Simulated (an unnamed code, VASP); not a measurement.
One calculation of ZrS2, two programs

The input POSCAR:

```
ZrS2
1.0
    3.5274231216      0.0000000000      0.0000000000
   -1.7637115608      3.0548380332      0.0000000000
    0.0000000000      0.0000000000      5.9612425643
Zr S
1 2
Direct
    0.0000000000      0.0000000000      0.0000000000
    0.3333333333      0.6666666667      0.2531680491
    0.6666666667      0.3333333333      0.7468319509
```

The input INCAR.step1:

```
ALGO     = Normal         # electronic algorithm
EDIFF    = 1E-5           # SCF threshold, eV
ENCUT    = 550            # plane-wave cutoff, eV
GGA      = PE             # functional
GGA_COMPAT= False        
ISMEAR   = -1             # smearing method
LASPH    = True           # aspherical terms in the spheres
LCHARG   = False          # write CHGCAR
LMAXMIX  = 4              # l up to which the mixer works
LREAL    = False          # projectors in reciprocal space
LSORBIT  = True           # spin-orbit coupling
LWAVE    = True           # write WAVECAR
MAGMOM   = 0 0 0 0 0 0 0 0 0 # initial moments
NBANDS   = 37             # bands
NELM     = 200            # most SCF steps
PREC     = Accurate       # precision mode
SIGMA    = 0.02           # smearing width, eV
```

The input INCAR.step2:

```
ALGO     = Normal         # electronic algorithm
EDIFF    = 1E-6           # SCF threshold, eV
ENCUT    = 550            # plane-wave cutoff, eV
GGA_COMPAT= False        
ISIF     = 2              # what is computed and relaxed
ISMEAR   = -1             # smearing method
ISTART   = 1            
LASPH    = True           # aspherical terms in the spheres
LCHARG   = True           # write CHGCAR
LMAXMIX  = 4              # l up to which the mixer works
LMIXTAU  = True         
LORBIT   = 11             # projections on sites
LORBMOM  = True         
LREAL    = False          # projectors in reciprocal space
LSORBIT  = True           # spin-orbit coupling
LVHAR    = True         
LWAVE    = False          # write WAVECAR
MAGMOM   = 0 0 0 0 0 0 0 0 0 # initial moments
METAGGA  = R2SCAN         # meta-GGA
NBANDS   = 37             # bands
NELM     = 200            # most SCF steps
PREC     = Accurate       # precision mode
SIGMA    = 0.02           # smearing width, eV
```

KPOINTS

```
k-points
0
Gamma
  12 12 4
```

Input for the unnamed code:

```yaml
crystal:
  lattice:
    - [3.5274231216, 0.0, 0.0]
    - [-1.7637115608, 3.0548380332, 0.0]
    - [0.0, 0.0, 5.9612425643]
  atoms:
    - { symbol: Zr, position: [0.0, 0.0, 0.0] }
    - { symbol: S, position: [0.3333333333, 0.6666666667, 0.2531680491] }
    - { symbol: S, position: [0.6666666667, 0.3333333333, 0.7468319509] }
kpoints:
  mp_grid: { grid: [12, 12, 4] }
  band_path:
    path:
      - [0.0, 0.0, 0.0]
      - [0.5, 0.0, 0.0]
      - [0.3333333333, 0.3333333333, 0.0]
      - [0.0, 0.0, 0.5]
      - [0.5, 0.0, 0.5]
      - [0.3333333333, 0.3333333333, 0.5]
      - [0.0, 0.5, 0.5]
    npoints: 1
hamiltonian:
  xc: r2scan
scf:
  occupations: { method: fermi_dirac, width: 0.02 }
  n_extra_bands: 8
magnetization:
  noncollinear: true
  spin_orbit: true
output:
  forces: true
  stress: true
  eigenvalues: true
```

Change from the starting cell: epitaxial_xy strain -4.0%.

Alike in both runs: task single point; functional r2SCAN; k mesh 12 × 12 × 4; occupations fermi-dirac, width 0.02 eV; non-collinear spin, spin-orbit coupling.

|  | VASP | unnamed code |
| --- | --- | --- |
| version | VASP 6.6.1 | unnamed code |
| potentials or method | VASP PAW PBE potentials, release 64 (Zr_sv, S) | plane waves, PAW |
| plane-wave cutoff (eV) | 550 | 500 |
| valence electrons in the cell | 24 | 24 |

The unnamed code gave:

- pressure (GPa): 6.1
- traceless stress, the component that is largest in VASP (GPa): -5.18
- rms of the force components (eV/Å): 0.021

Q: Which values does VASP return?

A: Pressure (GPa): 6.1; traceless stress, the component that is largest in VASP (GPa): -5.15; rms of the force components (eV/Å): 0.020.

VASP's potentials were made for PBE, not for r2SCAN. Atom by atom the forces differ by 0.000 eV/Å (rms over components). The functional is the same, so the differences come from potentials, cutoffs and numerics.

How long it took:

|  | unnamed code | VASP |
| --- | --- | --- |
| wall time | 13 s | not given |
| run on | 2 threads | 1 core |
| processor | AMD EPYC 7R13 (Zen 3) | Intel Xeon Platinum 8488C (Sapphire Rapids) |
| GPUs | 1 NVIDIA H100 GPU | none |
| launch command | not recorded | `mpirun -np 1 vasp_ncl > vasp.out` |

Each run was timed once on a shared host, so it is rough. A time includes anything else that the run computed. The unnamed code was a development build. These times show the scale of the cost.
